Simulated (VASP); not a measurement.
# Si16C17 (a cell with a defect) in VASP: further runs

Si16C17 (a cell with a defect) is run at these levels: PBE, PBE0; tasks: single point.

Program: VASP 6.6.1. These are calculated values, not measurements. Logs are shortened: lines on timing, memory, paths and dates and some standing lists are left out, and cuts for length are marked.

## 1. The cell of the first run

The cell holds a defect, 33 atoms: a = 6.188 Å, b = 6.188 Å, c = 10.129 Å, α = 90.00°, β = 90.00°, γ = 120.00°.

## 2. Single point, PBE

INCAR

```
SYSTEM = Si16C17
PREC     = Accurate       ! precision mode
ENCUT    = 520            ! plane-wave cutoff, eV
EDIFF    = 1E-6           ! SCF threshold, eV
ISMEAR   = -1             ! smearing method
SIGMA    = 0.01           ! smearing width, eV
LREAL    = Auto         
LASPH    = .TRUE.         ! aspherical terms in the spheres
NELM     = 120            ! most SCF steps
ALGO     = Normal         ! electronic algorithm
ISIF     = 2              ! what is computed and relaxed
LWAVE    = .FALSE.        ! write WAVECAR
LCHARG   = .FALSE.        ! write CHGCAR
GGA      = PE             ! functional
NBANDS   = 88             ! bands
GGA_COMPAT= .FALSE.
```

KPOINTS

```
Automatic mesh
0
G
  1 1 1
  0 0 0
```

POSCAR

```
Si16C17
1.0
    6.1879230300      0.0000000600      0.0000000000
   -3.0939615600      5.3588985100      0.0000000000
    0.0000000000      0.0000000000     10.1287833600
Si C
16 17
Direct
    0.3389364170      0.1591870005      0.9459749172
    0.1575423349      0.3293191665      0.4448083091
    0.0092584014     -0.0021476429      0.6921484793
   -0.0019281534     -0.0036772482      0.1928408310
    0.3519764851      0.6709460857      0.9531942442
    0.1534235698      0.8268312943      0.4380917078
   -0.0802581040      0.4820279765      0.6577271685
   -0.0025779536      0.4982007021      0.1956781905
    0.8474120900      0.1738194794      0.9515912877
    0.6447263050      0.3200297520      0.4331179614
    0.4795791153     -0.0193138625      0.6858576942
    0.4995602160     -0.0048426052      0.1951024057
    0.8364332686      0.6623933898      0.9426990055
    0.6619488987      0.8217725997      0.4422192519
    0.4816002888      0.4733961590      0.6893320502
    0.4943008997      0.4905739427      0.1937080625
    0.3365439865      0.1443932887      0.7576475602
    0.1606810481      0.3286475732      0.2535137646
   -0.0033962174     -0.0015428543      0.5057276692
    0.0037523309     -0.0040067936      0.0039438103
    0.3787162560      0.6731767677      0.7716554617
    0.1664527820      0.8340355731      0.2528746947
   -0.0277227275      0.4897487789      0.4806529893
    0.0111741060      0.5078920592      0.0080504239
    0.9204672992      0.2166493623      0.7695168040
    0.6575649873      0.3234440729      0.2495773589
    0.4852164538     -0.0197869075      0.5010334232
    0.5135077105      0.0024419140      0.0088758933
    0.8232501393      0.6645617460      0.7493184255
    0.6649352885      0.8251212356      0.2538673115
    0.4917850866      0.4910259012      0.5012855759
    0.5038031677      0.4912272484      0.0074133287
    0.1586409244      0.4376753891      0.7226176866
```

Potentials or basis: VASP PAW PBE potentials, release 64 (Si, C).

Command:

```
$ cat potpaw_PBE.64/Si/POTCAR potpaw_PBE.64/C/POTCAR > POTCAR
$ mpirun -np 1 vasp_gam > vasp.out
```

OUTCAR:

```text
SYSTEM = Si16C17
   PREC = Accurate
   ENCUT = 520
   EDIFF = 1E-6
   ISMEAR = -1
   LREAL = Auto
   LASPH = .TRUE.
   NELM = 120
   ISIF = 2
   GGA = PE

 ion  position               nearest neighbor table
   1  0.339  0.159  0.946-  32 1.89  28 1.89  20 1.89  17 1.91   5 3.06  12 3.07  16 3.07   9 3.09
                            13 3.09  13 3.10   4 3.10  15 3.10   9 3.10   3 3.12   5 3.13  11 3.14
   2  0.158  0.329  0.445-  19 1.88  31 1.88  23 1.89  18 1.94   7 3.02  15 3.03  10 3.05   3 3.07
                             8 3.08  14 3.09   6 3.09   6 3.10  14 3.10   4 3.11  16 3.12  10 3.15
   3  0.009  0.998  0.692-  25 1.87  17 1.88  29 1.88  19 1.89  33 2.42  15 2.93  11 2.97   7 2.97
                             2 3.07   6 3.08  13 3.11   1 3.12  14 3.14
   4  0.998  0.996  0.193-  22 1.87  18 1.88  30 1.89  20 1.91   9 3.01   6 3.03  16 3.06   8 3.08
                            12 3.08   1 3.10  13 3.10  14 3.10  12 3.11   8 3.11   2 3.11  16 3.12
   5  0.352  0.671  0.953-  21 1.85  32 1.86  28 1.86  24 1.91  16 2.99  12 3.01  13 3.03   1 3.06
                             9 3.09   9 3.10   8 3.11   1 3.13
   6  0.153  0.827  0.438-  23 1.86  22 1.88  19 1.89  27 1.89   7 2.92   8 3.02  14 3.03   4 3.03
                            10 3.05  11 3.06   3 3.08  12 3.08   2 3.09   2 3.10  10 3.14
   7  0.920  0.482  0.658-  33 1.76  29 1.78  23 1.82  25 2.00  15 2.70  10 2.71   6 2.92  11 2.95
                             3 2.97   2 3.02
   8  0.997  0.498  0.196-  18 1.88  22 1.89  26 1.90  24 1.90   6 3.02   9 3.02  10 3.06   2 3.08
                             4 3.08  16 3.09  12 3.09  12 3.10  16 3.10  13 3.10   5 3.11   4 3.11
   9  0.847  0.174  0.952-  20 1.87  24 1.88  28 1.88  25 1.89   4 3.01   8 3.02  13 3.06   1 3.09
                             5 3.09  12 3.09   5 3.10   1 3.10  13 3.13
  10  0.645  0.320  0.433-  23 1.82  26 1.86  31 1.87  27 1.95   7 2.71  16 2.97  12 2.98   2 3.05
                             6 3.05  14 3.05   8 3.06  15 3.10  14 3.14  11 3.14   6 3.14   2 3.15
  11  0.480  0.981  0.686-  17 1.80  27 1.87  21 1.89  25 2.51   7 2.95   3 2.97  15 3.04   6 3.06
                            14 3.07  10 3.14   1 3.14  15 3.15
  12  0.500  0.995  0.195-  26 1.84  22 1.88  28 1.89  30 1.89  10 2.98   5 3.01   1 3.07   4 3.08
                            16 3.08   6 3.08  14 3.08   8 3.09   9 3.09   8 3.10  16 3.11   4 3.11
  13  0.836  0.662  0.943-  24 1.89  20 1.89  32 1.90  29 1.96   5 3.03   9 3.06   1 3.09   1 3.10
                             8 3.10   4 3.10   3 3.11   9 3.13  16 3.13
  14  0.662  0.822  0.442-  31 1.87  27 1.89  19 1.91  30 1.91   6 3.03  10 3.05  11 3.07  16 3.08
                            12 3.08   2 3.09   4 3.10   2 3.10  15 3.12  10 3.14   3 3.14
  15  0.482  0.473  0.689-  21 1.85  17 1.90  31 1.91  33 1.93  29 1.93   7 2.70   3 2.93   2 3.03
                            11 3.04   1 3.10  10 3.10  14 3.12  11 3.15
  16  0.494  0.491  0.194-  26 1.86  32 1.89  18 1.89  30 1.89  10 2.97   5 2.99   4 3.06   1 3.07
                            14 3.08  12 3.08   8 3.09   8 3.10  12 3.11   2 3.12   4 3.12  13 3.13
  17  0.337  0.144  0.758-  11 1.80   3 1.88  15 1.90   1 1.91
  18  0.161  0.329  0.254-   8 1.88   4 1.88  16 1.89   2 1.94
  19  0.997  0.998  0.506-   2 1.88   6 1.89   3 1.89  14 1.91
  20  0.004  0.996  0.004-   9 1.87   1 1.89  13 1.89   4 1.91
  21  0.379  0.673  0.772-  33 1.50   5 1.85  15 1.85  11 1.89
  22  0.166  0.834  0.253-   4 1.87   6 1.88  12 1.88   8 1.89
  23  0.972  0.490  0.481-   7 1.82  10 1.82   6 1.86   2 1.89
  24  0.011  0.508  0.008-   9 1.88  13 1.89   8 1.90   5 1.91
  25  0.920  0.217  0.770-  33 1.50   3 1.87   9 1.89   7 2.00  11 2.51
  26  0.658  0.323  0.250-  12 1.84  16 1.86  10 1.86   8 1.90
  27  0.485  0.980  0.501-  11 1.87   6 1.89  14 1.89  10 1.95
  28  0.514  0.002  0.009-   5 1.86   9 1.88   1 1.89  12 1.89
  29  0.823  0.665  0.749-   7 1.78   3 1.88  15 1.93  13 1.96
  30  0.665  0.825  0.254-   4 1.89  12 1.89  16 1.89  14 1.91
  31  0.492  0.491  0.501-  10 1.87  14 1.87   2 1.88  15 1.91
  32  0.504  0.491  0.007-   5 1.86   1 1.89  16 1.89  13 1.90
  33  0.159  0.438  0.723-  21 1.50  25 1.50   7 1.76  15 1.93   3 2.42

  LATTYP: Found a hexagonal cell.
 ALAT       =     6.1879230300
 C/A-ratio  =     1.6368631786

  Lattice vectors:

 A1 = (   6.1879230300,   0.0000000600,   0.0000000000)
 A2 = (  -3.0939615600,   5.3588985100,   0.0000000000)
 A3 = (   0.0000000000,   0.0000000000,  10.1287833600)

Analysis of symmetry for initial positions (statically):
=====================================================================
 Subroutine PRICEL returns:
 Original cell was already a primitive cell.

 Routine SETGRP: Setting up the symmetry group for a
 hexagonal supercell.

 Subroutine GETGRP returns: Found  1 space group operations
 (whereof  1 operations were pure point group operations)
 out of a pool of 24 trial point group operations.

[... 30 lines left out ...]
   NGXF,Y,Z  is equivalent  to a cutoff of  25.79, 25.79, 26.26 a.u.
 SYSTEM =  Si16C17
   PREC   = accura    normal or accurate (medium, high low for compatibility)
   ISTART =      0    job   : 0-new  1-cont  2-samecut
   ICHARG =      2    charge: 1-file 2-atom 10-const
   ISPIN  =      1    spin polarized calculation?
   LNONCOLLINEAR =      F non collinear calculations
   LSORBIT =      F    spin-orbit coupling
   LASPH  =      T    aspherical Exc in radial PAW
   ENCUT  =  520.0 eV  38.22 Ry    6.18 a.u.  11.51 11.51 18.83*2*pi/ulx,y,z
   NELM   =    120;   NELMIN=  2; NELMDL= -5     # of ELM steps
   EDIFF  = 0.1E-05   stopping-criterion for ELM
   LREAL  =      T    real-space projection
   EDIFFG = 0.1E-04   stopping-criterion for IOM
   NSW    =      0    number of steps for IOM
   IBRION =     -1    ionic relax: 0-MD 1-quasi-New 2-CG
   NFREE  =      0    steps in history (QN), initial steepest desc. (CG)
   ISIF   =      2    stress and relaxation
   ISYM   =      2    0-nonsym 1-usesym 2-fastsym
   POTIM  = 0.5000    time-step for ionic-motion
   TEBEG  =    0.0;   TEEND  =   0.0 temperature during run
   PSTRESS=    0.0 pullay stress
   NELECT =     132.0000    total number of electrons
   NUPDOWN=      -1.0000    fix difference up-down
   EMIN   =  10.00;   EMAX   =-10.00  energy-range for DOS
   EFERMI =   0.00;   METHOD = LEGACY
   ISMEAR =    -1;   SIGMA  =   0.01  broadening in eV -4-tet -1-fermi 0-gaus
   EFERMI_NEDOS =   21; number of points for ismear=-14 and -15
   IALGO  =     38    algorithm
   IMIX   =      4    mixing-type and parameters
     AMIX     =   0.40;   BMIX     =  1.00
     AMIX_MAG =   1.60;   BMIX_MAG =  1.00
  volume/ion in A,a.u.               =      10.18        68.68
  Fermi-wavevector in a.u.,A,eV,Ry     =   1.199150  2.266065 19.564648  1.437961
  Thomas-Fermi vector in A             =   2.335020
   LORBIT       =      0    0 simple, 1 ext, 2 COOP (PROOUT), +10 PAW based schemes
   GGA     = PE    functional components
   LHFCALC =     F    Hartree Fock is set to
   AEXX    =    0.0000 exact exchange contribution
   IVDW    =     0    specifies the selected vdW correction
   LEPSILON=     F    determine dielectric tensor
   LRPA    =     F    only Hartree local field effects (RPA)
 non-spin polarized calculation
  energy-cutoff  :      520.00
  volume of cell :      335.88
 maximum number of plane-waves:      4519
 NGX is ok and might be reduce to    48

 number of electron     131.9999999 magnetization

 Free energy of the ion-electron system (eV)
  ---------------------------------------------------
  ext. energy  EPLUGINS =         0.00000000
  ---------------------------------------------------
  free energy    TOTEN  =      -225.41814247 eV

  energy without entropy =     -225.41814247  energy(sigma->0) =     -225.41814247

 E-fermi :   9.2389     XC(G=0): -11.3374

 val. band max:        8.9232631086   @ k =   0.0000   0.0000   0.0000
 cond. band min:       9.7756882138   @ k =   0.0000   0.0000   0.0000
 fundamental gap:      0.8524251052
 Fermi energy:         9.2389100999

 k-point     1 :       0.0000    0.0000    0.0000
  band No.  band energies     occupation
      1      -8.0030      2.00000
      2      -6.6480      2.00000
      3      -6.0439      2.00000
      4      -4.8211      2.00000
      5      -4.6632      2.00000
      6      -3.9401      2.00000
[... 70 lines left out ...]
     77      12.7941      0.00000
     78      12.8958      0.00000
 [bands above 78 left out]

------------------------ aborting loop because EDIFF is reached ----------------------------------------

  FORCE on cell =-STRESS in cart. coord.  units (eV):
  Direction    XX          YY          ZZ          XY          YZ          ZX
  --------------------------------------------------------------------------------------
  -------------------------------------------------------------------------------------
  Total       38.3738865     16.4061529      5.2937452     -5.2174140      3.6582774      8.4341089
  in kB      183.0495431     78.2599592     25.2520070    -24.8878945     17.4505653     40.2320413
  external PRESSURE =      95.5205031 kB  Pullay stress =       0.0000000 kB

 VOLUME and BASIS-vectors are now :
 -----------------------------------------------------------------------------
  energy-cutoff  :      520.00
  volume of cell :      335.88
      direct lattice vectors                 reciprocal lattice vectors
     6.187923030  0.000000060  0.000000000     0.161605112  0.093302757  0.000000000
    -3.093961560  5.358898510  0.000000000    -0.000000002  0.186605511  0.000000000
     0.000000000  0.000000000 10.128783360     0.000000000  0.000000000  0.098728541

 POSITION                                       TOTAL-FORCE (eV/Angst)
 -----------------------------------------------------------------------------------
      1.60479      0.85307      9.58158        -0.004456      0.004005      0.007387
     -0.04404      1.76479      4.50537        -0.000939      0.001941      0.008258
     -3.03003      5.34739      7.01062        -0.000461     -0.002616     -0.000947
      3.09341      5.33919      1.95324         0.002607     -0.008637      0.003087
      0.10212      3.59553      9.65470         0.009157     -0.002775     -0.001239
     -1.60881      4.43091      4.43734         0.001052     -0.001840      0.009374
[... 25 lines left out ...]
      1.59766      2.63244      0.07509        -0.004637      0.001178     -0.006657
     -0.37249      2.34546      7.31924         0.011783     -0.010433      0.006344
 -----------------------------------------------------------------------------------
    total drift:                                0.004739      0.011610     -0.007984

  FREE ENERGIE OF THE ION-ELECTRON SYSTEM (eV)
  ---------------------------------------------------
  free  energy   TOTEN  =      -225.4181424668 eV

  energy  without entropy=     -225.4181424668  energy(sigma->0) =     -225.41814247
```

Run time: 1.7 min. Hardware: 1 thread of Intel Xeon 8481C, shared host; peak memory 0.4 GiB.

What came out:

| Quantity | Value |
| --- | --- |
| Free energy | -225.4181 eV |
| Pressure | 9.6 GPa |
| Largest force | 0.024 eV/Å |
| Band gap on the k mesh | 0.85 eV |

Forces in eV/Å, atoms in the order of the input:
```
Si  -0.004  0.004  0.007
Si  -0.001  0.002  0.008
Si   0.000 -0.003 -0.001
Si   0.003 -0.009  0.003
Si   0.009 -0.003 -0.001
Si   0.001 -0.002  0.009
Si  -0.001 -0.001 -0.006
Si  -0.009  0.006  0.006
Si   0.003 -0.005 -0.004
Si   0.002  0.001  0.012
Si   0.002  0.000 -0.006
Si  -0.004  0.006  0.012
Si  -0.012  0.007  0.012
Si   0.001  0.001  0.007
Si   0.001 -0.005 -0.009
Si   0.009  0.005  0.001
C   -0.014  0.006  0.016
C    0.004  0.007 -0.012
C   -0.001 -0.002 -0.004
C   -0.003  0.006 -0.003
C    0.008  0.011  0.000
C    0.003 -0.003 -0.012
C    0.009  0.002  0.005
C    0.010 -0.004 -0.010
C   -0.002 -0.023  0.007
C    0.004 -0.002 -0.005
C   -0.012 -0.004 -0.018
C    0.003  0.001 -0.007
C    0.001  0.008  0.003
C   -0.012  0.004 -0.010
C   -0.002 -0.002  0.000
C   -0.005  0.001 -0.007
C    0.012 -0.010  0.006
```

Levels at points of the mesh, in eV from the valence-band top:
```tsv
k point	band 64	band 65	band 66	band 67	band 68	band 69
(0.00, 0.00, 0.00)	-0.71	-0.34	0.00	0.85	1.34	1.50
```

Caveat: the k points lie up to 1.17 Å⁻¹ apart, too coarse for converged energies, forces and pressures.

## 3. Single point, PBE0

POSCAR

```
Si16C17
1.0
    6.1879230300      0.0000000600      0.0000000000
   -3.0939615600      5.3588985100      0.0000000000
    0.0000000000      0.0000000000     10.1287833600
Si C
16 17
Direct
    0.3398663300      0.1649887600      0.9454538700
    0.1735642900      0.3427134100      0.4446309500
    0.0033524300      0.0003594400      0.6944474200
    0.0068924000      0.0059812700      0.1945016000
    0.3448140500      0.6686372600      0.9677983900
    0.1663076600      0.8365246200      0.4411122500
   -0.0818055800      0.4575691900      0.6698246800
    0.0032804300      0.5018219900      0.1965589200
    0.8386397200      0.1672842200      0.9445831000
    0.6668057400      0.3293737800      0.4369508500
    0.5370434200      0.0679621700      0.6731976300
    0.5057621900      0.0015508700      0.1970118900
    0.8423890400      0.6716082100      0.9442942400
    0.6747562900      0.8345768400      0.4421316100
    0.5275431800      0.4571067200      0.6748875100
    0.5081982800      0.5005852400      0.1977560800
    0.3314273100      0.1448511200      0.7581205200
    0.1739323400      0.3397751500      0.2545537400
    0.0073836800      0.0090897200      0.5075967500
    0.0072215100      0.0044515400      0.0042739800
    0.3325344200      0.6121318900      0.7910299900
    0.1702309900      0.8379931400      0.2530092600
   -0.0064867800      0.5044079200      0.4900448600
    0.0065393000      0.5036665600      0.0072525000
    0.8231374500      0.1504391400      0.7568236200
    0.6692721600      0.3286655600      0.2518704000
    0.4989844000     -0.0075478800      0.4957605900
    0.5082762300      0.0023823000      0.0096358300
    0.8358609600      0.6719736600      0.7541724800
    0.6759085100      0.8367343600      0.2541364500
    0.5125216000      0.5021657900      0.4936824400
    0.5124055600      0.5000478600      0.0107654600
    0.2385097000      0.4911492500      0.6885031600
```

INCAR.step1

```
PREC     = Accurate       # precision mode
ENCUT    = 520            # plane-wave cutoff, eV
EDIFF    = 1E-5           # SCF threshold, eV
ISMEAR   = -1             # smearing method
SIGMA    = 0.01           # smearing width, eV
LREAL    = Auto         
LASPH    = True           # aspherical terms in the spheres
NELM     = 120            # most SCF steps
ALGO     = Normal         # electronic algorithm
ISIF     = 2              # what is computed and relaxed
LWAVE    = True           # write WAVECAR
LCHARG   = False          # write CHGCAR
NBANDS   = 88             # bands
GGA      = PE             # functional
GGA_COMPAT= False
```

INCAR.step2

```
PREC     = Accurate       # precision mode
ENCUT    = 520            # plane-wave cutoff, eV
EDIFF    = 1E-6           # SCF threshold, eV
ISMEAR   = -1             # smearing method
SIGMA    = 0.01           # smearing width, eV
LREAL    = Auto         
LASPH    = True           # aspherical terms in the spheres
NELM     = 120            # most SCF steps
ALGO     = Normal         # electronic algorithm
ISIF     = 2              # what is computed and relaxed
LWAVE    = False          # write WAVECAR
LCHARG   = False          # write CHGCAR
GGA      = PE             # functional
LHFCALC  = True           # exact exchange
AEXX     = 0.25           # exact-exchange fraction
PRECFOCK = Fast         
NBANDS   = 88             # bands
ISTART   = 1            
GGA_COMPAT= False
```

KPOINTS

```
regular mesh
0
Gamma
  1 1 1
```

Potentials or basis: VASP PAW PBE potentials, release 64 (Si, C).

Command:

```
$ cat potpaw_PBE.64/Si/POTCAR potpaw_PBE.64/C/POTCAR > POTCAR
$ cp INCAR.step1 INCAR
$ mpirun -np 1 vasp_gam > vasp.out
$ cp INCAR.step2 INCAR
$ mpirun -np 1 vasp_gam > vasp.out
```

It took 4.3 min on 1 thread of Intel Xeon 8481C, shared host; peak memory 0.47 GiB.

The run converged. Its results:

```
Free energy            : -283.3782 eV
Pressure               : 6.9 GPa
Largest force          : 1.138 eV/Å
Band gap on the k mesh : 3.02 eV
```

Forces in eV/Å, atoms in the order of the input:
```
Si  -0.016 -0.011  0.022
Si  -0.007  0.011  0.021
Si  -0.020 -0.061  0.086
Si   0.011 -0.003  0.000
Si   0.031 -0.035  0.076
Si   0.014 -0.052  0.035
Si  -0.119 -0.135  0.023
Si  -0.050 -0.023  0.024
Si   0.008 -0.003 -0.007
Si   0.019  0.080 -0.006
Si   0.018  0.302  0.008
Si  -0.008  0.040  0.005
Si  -0.008 -0.005  0.048
Si  -0.013 -0.027  0.046
Si   0.199 -0.140 -0.032
Si   0.056 -0.036  0.004
C   -0.013  0.031 -0.072
C    0.001 -0.036 -0.041
C   -0.002  0.007 -0.062
C   -0.001  0.001  0.023
C   -0.277 -0.415 -0.821
C    0.006  0.002 -0.037
C   -0.041 -0.043  0.006
C    0.037  0.019 -0.016
C    0.000 -0.001 -0.081
C   -0.017  0.023 -0.065
C    0.001  0.010  0.026
C   -0.006 -0.078 -0.026
C   -0.010 -0.003 -0.069
C   -0.013  0.002 -0.034
C    0.000 -0.019 -0.020
C   -0.048  0.023 -0.010
C    0.267  0.575  0.946
```

Stress tensor (GPa, compression positive):
```
14.46 -0.01  1.03
-0.01  9.13 -0.70
 1.03 -0.70 -2.95
```

Levels at points of the mesh, in eV from the valence-band top:
```
           k point  band 63  band 64  band 65  band 66  band 67  band 68  band 69  band 70
(0.00, 0.00, 0.00)    -0.77    -0.63    -0.40     0.00     3.02     3.36     3.71     4.06
```

Caveat: the k points lie up to 1.17 Å⁻¹ apart; the PAW data sets were made with another functional, which shifts forces and pressure a little.
